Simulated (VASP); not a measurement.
# ZnIF: single point with PBE

The system is ZnIF, a slab with vacuum.

```
Zn F I
1.0
     3.61721    0.00000    0.00000
    -1.80860    3.13259    0.00000
     0.00000    0.00000   29.23908
Zn F I
1 1 1
Direct
  0.33333 0.66667 0.31771
  0.66667 0.33333 0.35157
  0.66667 0.33333 0.25415
```

- Program: VASP 6.6.1
- Task: single point
- Functional: PBE
- Potentials or basis: VASP PAW PBE potentials, release 64 (Zn, F, I)
- Cutoff: 520 eV
- k mesh: 12 × 12 × 1
- Occupations: fermi-dirac, width 0.02 eV
- Spin: no spin polarisation

```yaml
Largest_force: 0.200 eV/Å
Band_gap_on_the_k_mesh: 0.24 eV
```

Forces in eV/Å, atoms in the order of the input:
```
Zn   0.000  0.000  0.038
F    0.000  0.000  0.162
I    0.000  0.000 -0.200
```

Levels at points of the mesh, in eV from the valence-band top:
```
           k point  band 10  band 11  band 12  band 13  band 14  band 15  band 16  band 17
(0.00, 0.00, 0.00)    -4.28    -3.26     0.00     0.00     0.24     4.08     4.81     5.05
(0.50, 0.00, 0.00)    -4.74    -4.67    -2.02    -1.29     1.20     3.54     5.10     6.64
```

Wall time 7.5 min on 1 thread of Oxide Virtual Turin-like Processor, with other jobs on the host, peak memory 0.46 GiB.

Caveat: semilocal functionals underestimate gaps, and a narrow one can read as zero; spin-orbit coupling is left out, which moves the levels of the heavy elements.
